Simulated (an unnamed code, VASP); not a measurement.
One calculation of GeN, two programs

Contents of INCAR:

```
SYSTEM = GeN
ALGO = Normal ; EDIFF = 1E-6
EDIFFG = -0.04 ; ENCUT = 600
GGA = PE ; IBRION = 2
ISIF = 3 ; ISMEAR = 0
LASPH = .TRUE. ; LCHARG = .FALSE.
LREAL = .FALSE. ; LWAVE = .FALSE.
NELM = 80 ; NSW = 90
PREC = Accurate ; SIGMA = 0.1
```

File KPOINTS:

```
k-points
0
G
  6 6 4
  0 0 0
```

Contents of POSCAR:

```
GeN
1.0
    2.0345613700     -3.4951696700      0.0000000000
    2.0345613700      3.4951696700      0.0000000000
    0.0000000000      0.0000000000      5.4544846200
Ge N
4 4
Direct
    0.6259108200      0.3740891800      0.7500000000
    0.3740891800      0.6259108200      0.2500000000
    0.3448644700      0.3448644700      0.5000000000
    0.6551355300      0.6551355300      0.0000000000
    0.4415112000      0.9056546700      0.8403431400
    0.5584888000      0.0943453300      0.3403431400
    0.9056546700      0.4415112000      0.1596568600
    0.0943453300      0.5584888000      0.6596568600
```

Input for the unnamed code:

```yaml
crystal:
  lattice:
    - [2.03456137, -3.49516967, 0.0]
    - [2.03456137, 3.49516967, 0.0]
    - [0.0, 0.0, 5.45448462]
  atoms:
    - { symbol: Ge, position: [0.62591082, 0.37408918, 0.75] }
    - { symbol: Ge, position: [0.37408918, 0.62591082, 0.25] }
    - { symbol: Ge, position: [0.34486447, 0.34486447, 0.5] }
    - { symbol: Ge, position: [0.65513553, 0.65513553, 0.0] }
    - { symbol: "N", position: [0.4415112, 0.90565467, 0.84034314] }
    - { symbol: "N", position: [0.5584888, 0.09434533, 0.34034314] }
    - { symbol: "N", position: [0.90565467, 0.4415112, 0.15965686] }
    - { symbol: "N", position: [0.09434533, 0.5584888, 0.65965686] }
basis:
  ecutwfc: 420
kpoints:
  mp_grid: { grid: [6, 6, 4] }
hamiltonian:
  xc: pbe
scf:
  occupations: { method: gaussian, width: 0.1 }
  lower_state_search: "off"
output:
  forces: true
  stress: true
  eigenvalues: true
relax:
  adjacent_minimum: "off"
  f_tol: 0.04
  max_steps: 70
  cell: { stress_tol: 0.4 }
```

Alike in both runs: task relaxation of cell and atoms; functional PBE; k mesh 6 × 6 × 4; occupations gaussian, width 0.1 eV; no spin polarisation.

```csv
,VASP,unnamed code
version,VASP 6.6.1,unnamed code
potentials or method,"VASP PAW PBE potentials, release 64 (Ge_d, N)","scalar-relativistic, plane waves, PAW"
plane-wave cutoff (eV),600,420
valence electrons in the cell,76,76
```

VASP gave:

- gap on the k mesh at the Fermi level, each at its own relaxed structure (eV): none
- relaxed volume (Å³/atom): 14.05
- relaxed length of the cell vector where the two differ most in proportion (Å): 6.533

Task: What did the unnamed code give for the same quantities?

Result: gap on the k mesh at the Fermi level, each at its own relaxed structure (eV): none; relaxed volume (Å³/atom): 14.44; relaxed length of the cell vector where the two differ most in proportion (Å): 6.701.

A gap of «none» marks a metal or a gap that the smearing closes.

Noted on VASP's run: the volume moved by over 15 %.

How long it took:

|  | unnamed code | VASP |
| --- | --- | --- |
| wall time | 9.4 min | not given |
| run on | 1 thread | 1 core |
| processor | Arm Neoverse V1 | Intel Xeon 6975P-C (Granite Rapids) |
| launch command | `dft run input.yaml --threads 1 --pin off --max-ram 2560MiB --backend cpu --events-out ev --progress --plain --runs-dir out` | `mpirun -np 1 vasp_std > vasp.out` |

Each time is that of a single run on a host shared with other jobs, which can slow it. The unnamed code's time covers its whole relaxation, of 31 steps. The unnamed code was a development build.
